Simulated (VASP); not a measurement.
# SiC (P6_3mc) in VASP: single point with PBE

Aim: the single point of SiC with PBE.

All numbers are computed with VASP 6.6.1; they aren't measurements. Logs are shortened: lines on timing, memory, paths and dates and some standing lists are left out, and cuts for length are marked.

### 1 The cell of the first run

Symmetry: P6_3mc, No. 186, hexagonal system. Conventional cell: a = 3.094 Å, b = 3.094 Å, c = 10.129 Å, α = 90.00°, β = 90.00°, γ = 120.00°. Within 2.5 Å of Si (site symmetry 3m) lie 4 C at 1.90 Å. Within 2.5 Å of Si (site symmetry 3m) lie 4 C at 1.89 to 1.90 Å. C (site symmetry 3m) has 4 Si at 1.89 to 1.90 Å within 2.5 Å. C (site symmetry 3m) has 4 Si at 1.90 Å within 2.5 Å.

### 2 Single point, PBE

Contents of INCAR:

```
PREC = Accurate
ENCUT = 600
EDIFF = 1E-6
ISMEAR = -1
SIGMA = 0.01
LREAL = F
LASPH = T
NELM = 120
ALGO = Normal
ISIF = 2
LWAVE = F
LCHARG = F
GGA = PE
NBANDS = 66
ISYM = 0
GGA_COMPAT = F
```

Contents of KPOINTS:

```
Automatic mesh
0
Gamma
  2 2 1
  0.25 0.25 0.25
```

Contents of POSCAR:

```
SiC
1.0
    4.6409422440      2.6794493111      0.0000000000
   -4.6409422936      2.6794492253      0.0000000000
    0.0000000000      0.0000000000     10.1287833600
Si C
12 12
Direct
    0.0000000000      0.3333333333      0.9378448600
    0.3333333333      0.0000000000      0.9378448600
    0.6666666667      0.6666666667      0.9378448600
    0.0000000000      0.6666666667      0.4378448600
    0.3333333333      0.3333333333      0.4378448600
    0.6666666667      0.0000000000      0.4378448600
    0.0000000000      0.0000000000      0.6879001300
    0.3333333333      0.6666666667      0.6879001300
    0.6666666667      0.3333333333      0.6879001300
    0.0000000000      0.0000000000      0.1879001300
    0.3333333333      0.6666666667      0.1879001300
    0.6666666667      0.3333333333      0.1879001300
    0.0000000000      0.3333333333      0.7498071200
    0.3333333333      0.0000000000      0.7498071200
    0.6666666667      0.6666666667      0.7498071200
    0.0000000000      0.6666666667      0.2498071200
    0.3333333333      0.3333333333      0.2498071200
    0.6666666667      0.0000000000      0.2498071200
    0.0000000000      0.0000000000      0.5004468900
    0.3333333333      0.6666666667      0.5004468900
    0.6666666667      0.3333333333      0.5004468900
    0.0000000000      0.0000000000      0.0004468900
    0.3333333333      0.6666666667      0.0004468900
    0.6666666667      0.3333333333      0.0004468900
```

Potentials or basis: VASP PAW PBE potentials, release 64 (Si, C).

Started as:

```bash
$ cat potpaw_PBE.64/Si/POTCAR potpaw_PBE.64/C/POTCAR > POTCAR
$ mpirun -np 1 vasp_std > vasp.out
```

OUTCAR:

```text
PREC = Accurate
   ENCUT = 600
   EDIFF = 1E-6
   ISMEAR = -1
   LREAL = F
   LASPH = T
   NELM = 120
   ISIF = 2
   GGA = PE
   ISYM = 0

 ion  position               nearest neighbor table
   1  0.000  0.333  0.938-  24 1.90  22 1.90  23 1.90  13 1.90   2 3.09   3 3.09   3 3.09   2 3.09
                             3 3.09   2 3.09   9 3.10   7 3.10   8 3.10  12 3.10  10 3.10  11 3.10
   2  0.333  0.000  0.938-  22 1.90  23 1.90  24 1.90  14 1.90   3 3.09   1 3.09   1 3.09   3 3.09
                             1 3.09   3 3.09   7 3.10   8 3.10   9 3.10  10 3.10  11 3.10  12 3.10
   3  0.667  0.667  0.938-  22 1.90  23 1.90  24 1.90  15 1.90   2 3.09   1 3.09   1 3.09   2 3.09
                             1 3.09   2 3.09   7 3.10   8 3.10   9 3.10  10 3.10  11 3.10  12 3.10
   4  0.000  0.667  0.438-  20 1.90  19 1.90  21 1.90  16 1.90   6 3.09   5 3.09   6 3.09   5 3.09
                             5 3.09   6 3.09  11 3.10  10 3.10  12 3.10   8 3.10   7 3.10   9 3.10
   5  0.333  0.333  0.438-  19 1.90  21 1.90  20 1.90  17 1.90   6 3.09   4 3.09   4 3.09   4 3.09
                             6 3.09   6 3.09  10 3.10  12 3.10  11 3.10   7 3.10   9 3.10   8 3.10
   6  0.667  0.000  0.438-  19 1.90  21 1.90  20 1.90  18 1.90   5 3.09   4 3.09   4 3.09   5 3.09
                             5 3.09   4 3.09  10 3.10  12 3.10  11 3.10   7 3.10   9 3.10   8 3.10
   7  0.000  0.000  0.688-  14 1.89  15 1.89  13 1.89  19 1.90   8 3.09   9 3.09   9 3.09   8 3.09
                             9 3.09   8 3.09   2 3.10   3 3.10   1 3.10   6 3.10   5 3.10   4 3.10
   8  0.333  0.667  0.688-  14 1.89  13 1.89  15 1.89  20 1.90   9 3.09   7 3.09   9 3.09   7 3.09
                             7 3.09   9 3.09   2 3.10   1 3.10   3 3.10   4 3.10   6 3.10   5 3.10
   9  0.667  0.333  0.688-  13 1.89  14 1.89  15 1.89  21 1.90   8 3.09   7 3.09   8 3.09   7 3.09
                             7 3.09   8 3.09   1 3.10   2 3.10   3 3.10   6 3.10   4 3.10   5 3.10
  10  0.000  0.000  0.188-  18 1.89  17 1.89  16 1.89  22 1.90  11 3.09  12 3.09  12 3.09  11 3.09
                            12 3.09  11 3.09   6 3.10   5 3.10   4 3.10   2 3.10   3 3.10   1 3.10
  11  0.333  0.667  0.188-  16 1.89  18 1.89  17 1.89  23 1.90  12 3.09  10 3.09  12 3.09  10 3.09
                            10 3.09  12 3.09   4 3.10   6 3.10   5 3.10   2 3.10   1 3.10   3 3.10
  12  0.667  0.333  0.188-  18 1.89  16 1.89  17 1.89  24 1.90  11 3.09  10 3.09  11 3.09  10 3.09
                            10 3.09  11 3.09   6 3.10   4 3.10   5 3.10   1 3.10   2 3.10   3 3.10
  13  0.000  0.333  0.750-   9 1.89   7 1.89   8 1.89   1 1.90
  14  0.333  0.000  0.750-   7 1.89   8 1.89   9 1.89   2 1.90
  15  0.667  0.667  0.750-   7 1.89   8 1.89   9 1.89   3 1.90
  16  0.000  0.667  0.250-  11 1.89  10 1.89  12 1.89   4 1.90
  17  0.333  0.333  0.250-  10 1.89  12 1.89  11 1.89   5 1.90
  18  0.667  0.000  0.250-  10 1.89  12 1.89  11 1.89   6 1.90
  19  0.000  0.000  0.500-   6 1.90   5 1.90   4 1.90   7 1.90
  20  0.333  0.667  0.500-   4 1.90   6 1.90   5 1.90   8 1.90
  21  0.667  0.333  0.500-   6 1.90   4 1.90   5 1.90   9 1.90
  22  0.000  0.000  0.000-   2 1.90   3 1.90   1 1.90  10 1.90
  23  0.333  0.667  0.000-   2 1.90   1 1.90   3 1.90  11 1.90
  24  0.667  0.333  0.000-   1 1.90   2 1.90   3 1.90  12 1.90

IMPORTANT INFORMATION: All symmetrisations will be switched off!
NOSYMM: (Re-)initialisation of all symmetry stuff for point group C_1.

----------------------------------------------------------------------------------------

                                     Primitive cell

  volume of cell :     251.9063

  direct lattice vectors                    reciprocal lattice vectors
     4.640942244  2.679449311  0.000000000     0.107736740  0.186605512  0.000000000
    -4.640942294  2.679449225  0.000000000    -0.107736744  0.186605510  0.000000000
     0.000000000  0.000000000 10.128783360     0.000000000  0.000000000  0.098728541

  length of vectors
     5.358898536  5.358898536 10.128783360     0.215473484  0.215473484  0.098728541

  position of ions in fractional coordinates (direct lattice)
     0.000000000  0.333333333  0.937844860
     0.333333333  0.000000000  0.937844860
     0.666666667  0.666666667  0.937844860
     0.000000000  0.666666667  0.437844860
     0.333333333  0.333333333  0.437844860
     0.666666667  0.000000000  0.437844860
[... 16 lines left out ...]
     0.333333333  0.666666667  0.000446890
     0.666666667  0.333333333  0.000446890

  ion indices of the primitive-cell ions
   primitive index   ion index
                 1           1
                 2           2
                 3           3
                 4           4
                 5           5
                 6           6
[... 16 lines left out ...]
                23          23
                24          24

----------------------------------------------------------------------------------------

 KPOINTS: Automatic mesh

Automatic generation of k-mesh.
 Grid dimensions read from file:
 generate k-points for:    2    2    1

 Generating k-lattice:

  Cartesian coordinates                     Fractional coordinates (reciprocal lattice)
     0.053868370  0.093302756  0.000000000     0.500000000  0.000000000  0.000000000
    -0.053868372  0.093302755  0.000000000     0.000000000  0.500000000  0.000000000
     0.000000000  0.000000000  0.098728541     0.000000000  0.000000000  1.000000000

  Length of vectors
     0.107736742  0.107736742  0.098728541

  Shift w.r.t. Gamma in fractional coordinates (k-lattice)
     0.250000000  0.250000000  0.250000000

 Subroutine IBZKPT returns following result:
 ===========================================

 Found     24 irreducible k-points:

 Following reciprocal coordinates:
            Coordinates               Weight
  0.125000  0.125000  0.250000      2.000000
 -0.125000  0.250000  0.250000      2.000000
 -0.250000  0.125000  0.250000      2.000000
 -0.125000 -0.125000  0.250000      2.000000
  0.125000 -0.250000  0.250000      2.000000
  0.250000 -0.125000  0.250000      2.000000
[... 16 lines left out ...]
 -0.375000 -0.250000  0.250000      2.000000
  0.250000  0.375000  0.250000      2.000000
   k-points           NKPTS =     24   k-points in BZ     NKDIM =     24   number of bands    NBANDS=     66
   number of dos      NEDOS =    301   number of ions     NIONS =     24
   total plane-waves  NPLWV = 193536
   dimension x,y,z NGX =    48 NGY =   48 NGZ =   84
   dimension x,y,z NGXF=    96 NGYF=   96 NGZF=  168
   ions per type =              12  12
   NGX,Y,Z   is equivalent  to a cutoff of  14.89, 14.89, 13.79 a.u.
   NGXF,Y,Z  is equivalent  to a cutoff of  29.78, 29.78, 27.57 a.u.
 SYSTEM =  unknown system
   PREC   = accura    normal or accurate (medium, high low for compatibility)
   ISTART =      0    job   : 0-new  1-cont  2-samecut
   ICHARG =      2    charge: 1-file 2-atom 10-const
   ISPIN  =      1    spin polarized calculation?
   LNONCOLLINEAR =      F non collinear calculations
   LSORBIT =      F    spin-orbit coupling
   LASPH  =      T    aspherical Exc in radial PAW
   ENCUT  =  600.0 eV  44.10 Ry    6.64 a.u.  10.70 10.70 20.23*2*pi/ulx,y,z
   NELM   =    120;   NELMIN=  2; NELMDL= -5     # of ELM steps
   EDIFF  = 0.1E-05   stopping-criterion for ELM
   LREAL  =      F    real-space projection
   EDIFFG = 0.1E-04   stopping-criterion for IOM
   NSW    =      0    number of steps for IOM
   IBRION =     -1    ionic relax: 0-MD 1-quasi-New 2-CG
   NFREE  =      0    steps in history (QN), initial steepest desc. (CG)
   ISIF   =      2    stress and relaxation
   ISYM   =      0    0-nonsym 1-usesym 2-fastsym
   POTIM  = 0.5000    time-step for ionic-motion
   TEBEG  =    0.0;   TEEND  =   0.0 temperature during run
   PSTRESS=    0.0 pullay stress
   NELECT =      96.0000    total number of electrons
   NUPDOWN=      -1.0000    fix difference up-down
   EMIN   =  10.00;   EMAX   =-10.00  energy-range for DOS
   EFERMI =   0.00;   METHOD = LEGACY
   ISMEAR =    -1;   SIGMA  =   0.01  broadening in eV -4-tet -1-fermi 0-gaus
   EFERMI_NEDOS =   21; number of points for ismear=-14 and -15
   IALGO  =     38    algorithm
   IMIX   =      4    mixing-type and parameters
     AMIX     =   0.40;   BMIX     =  1.00
     AMIX_MAG =   1.60;   BMIX_MAG =  1.00
  volume/ion in A,a.u.               =      10.50        70.83
  Fermi-wavevector in a.u.,A,eV,Ry     =   1.186913  2.242940 19.167379  1.408763
  Thomas-Fermi vector in A             =   2.323076
   LORBIT       =      0    0 simple, 1 ext, 2 COOP (PROOUT), +10 PAW based schemes
   GGA     = PE    functional components
   LHFCALC =     F    Hartree Fock is set to
   AEXX    =    0.0000 exact exchange contribution
   IVDW    =     0    specifies the selected vdW correction
   LEPSILON=     F    determine dielectric tensor
   LRPA    =     F    only Hartree local field effects (RPA)
 non-spin polarized calculation
  energy-cutoff  :      600.00
  volume of cell :      251.91
 maximum number of plane-waves:      8411
 NGX is ok and might be reduce to    48

 number of electron      96.0000000 magnetization

 Free energy of the ion-electron system (eV)
  ---------------------------------------------------
  ext. energy  EPLUGINS =         0.00000000
  ---------------------------------------------------
  free energy    TOTEN  =      -180.75964560 eV

  energy without entropy =     -180.75964560  energy(sigma->0) =     -180.75964560

 E-fermi :   8.0904     XC(G=0): -11.2901

 val. band max:        7.8086535313   @ k =   0.1250   0.1250   0.2500
 cond. band min:      10.7631318363   @ k =  -0.3750  -0.3750   0.2500
 fundamental gap:      2.9544783050
 Fermi energy:         8.0904410135

 k-point     1 :       0.1250    0.1250    0.2500
  band No.  band energies     occupation
      1      -7.0111      2.00000
      2      -6.4186      2.00000
      3      -5.2909      2.00000
      4      -3.9325      2.00000
      5      -3.8753      2.00000
      6      -3.8753      2.00000
[... 52 lines left out ...]
     59      14.1432      0.00000
     60      14.4159      0.00000

 k-point     2 :      -0.1250    0.2500    0.2500
  band No.  band energies     occupation
      1      -7.0111      2.00000
      2      -6.4186      2.00000
      3      -5.2909      2.00000
      4      -3.9325      2.00000
      5      -3.8753      2.00000
      6      -3.8753      2.00000
[... 52 lines left out ...]
     59      14.1432      0.00000
     60      14.4159      0.00000

 k-point     3 :      -0.2500    0.1250    0.2500
  band No.  band energies     occupation
      1      -7.0111      2.00000
      2      -6.4186      2.00000
      3      -5.2909      2.00000
      4      -3.9325      2.00000
      5      -3.8753      2.00000
      6      -3.8753      2.00000
[... 1259 lines left out ...]
      6      -4.4803      2.00000
[... 52 lines left out ...]
     59      13.4696      0.00000
     60      13.5430      0.00000

 k-point    24 :       0.2500    0.3750    0.2500
  band No.  band energies     occupation
      1      -5.6407      2.00000
      2      -5.6407      2.00000
      3      -5.0808      2.00000
      4      -5.0807      2.00000
      5      -5.0093      2.00000
      6      -4.4803      2.00000
[... 52 lines left out ...]
     59      13.4696      0.00000
     60      13.5430      0.00000
 [bands above 60 left out]

------------------------ aborting loop because EDIFF is reached ----------------------------------------

  FORCE on cell =-STRESS in cart. coord.  units (eV):
  Direction    XX          YY          ZZ          XY          YZ          ZX
  --------------------------------------------------------------------------------------
  -------------------------------------------------------------------------------------
  Total       -0.0646835     -0.0646729     -0.3962118      0.0000001     -0.0000004      0.0000004
  in kB       -0.4114009     -0.4113331     -2.5199908      0.0000007     -0.0000023      0.0000024
  external PRESSURE =      -1.1142416 kB  Pullay stress =       0.0000000 kB

 VOLUME and BASIS-vectors are now :
 -----------------------------------------------------------------------------
  energy-cutoff  :      600.00
  volume of cell :      251.91
      direct lattice vectors                 reciprocal lattice vectors
     4.640942244  2.679449311  0.000000000     0.107736740  0.186605512  0.000000000
    -4.640942294  2.679449225  0.000000000    -0.107736744  0.186605510  0.000000000
     0.000000000  0.000000000 10.128783360     0.000000000  0.000000000  0.098728541

 POSITION                                       TOTAL-FORCE (eV/Angst)
 -----------------------------------------------------------------------------------
     -1.54698      0.89315      9.49923        -0.000004      0.000005     -0.002585
      1.54698      0.89315      9.49923         0.000006      0.000001     -0.002585
     -0.00000      3.57260      9.49923        -0.000003     -0.000006     -0.002586
     -3.09396      1.78630      4.43484        -0.000002     -0.000002     -0.002586
     -0.00000      1.78630      4.43484         0.000002     -0.000001     -0.002587
      3.09396      1.78630      4.43484        -0.000001      0.000002     -0.002586
[... 16 lines left out ...]
     -1.54698      2.67945      0.00453         0.000001      0.000000      0.000424
      1.54698      2.67945      0.00453        -0.000001     -0.000001      0.000427
 -----------------------------------------------------------------------------------
    total drift:                                0.000000      0.000003     -0.002935

  FREE ENERGIE OF THE ION-ELECTRON SYSTEM (eV)
  ---------------------------------------------------
  free  energy   TOTEN  =      -180.7596455958 eV

  energy  without entropy=     -180.7596455958  energy(sigma->0) =     -180.75964560
```

Wall time 19 min (1 thread of Intel Xeon 8259CL, shared host); peak memory 0.66 GiB.

Results:

```yaml
Free_energy: -180.7596 eV
Pressure: -0.1 GPa
Largest_force: 0.005 eV/Å
Band_gap_on_the_k_mesh: 2.95 eV
```

Forces in eV/Å, atoms in the order of the input:
```
Si   0.000  0.000 -0.003
Si   0.000  0.000 -0.003
Si   0.000  0.000 -0.003
Si   0.000  0.000 -0.003
Si   0.000  0.000 -0.003
Si   0.000  0.000 -0.003
Si   0.000  0.000  0.005
Si   0.000  0.000  0.005
Si   0.000  0.000  0.005
Si   0.000  0.000  0.005
Si   0.000  0.000  0.005
Si   0.000  0.000  0.005
C    0.000  0.000 -0.003
C    0.000  0.000 -0.003
C    0.000  0.000 -0.003
C    0.000  0.000 -0.003
C    0.000  0.000 -0.003
C    0.000  0.000 -0.003
C    0.000  0.000  0.000
C    0.000  0.000  0.000
C    0.000  0.000  0.000
C    0.000  0.000  0.000
C    0.000  0.000  0.000
C    0.000  0.000  0.000
```

Stress tensor (GPa, compression positive):
```
-0.04  0.00  0.00
 0.00 -0.04  0.00
 0.00  0.00 -0.25
```

Caveat: a shifted mesh leaves out Γ, where band edges can lie. A k mesh can miss the band edges.
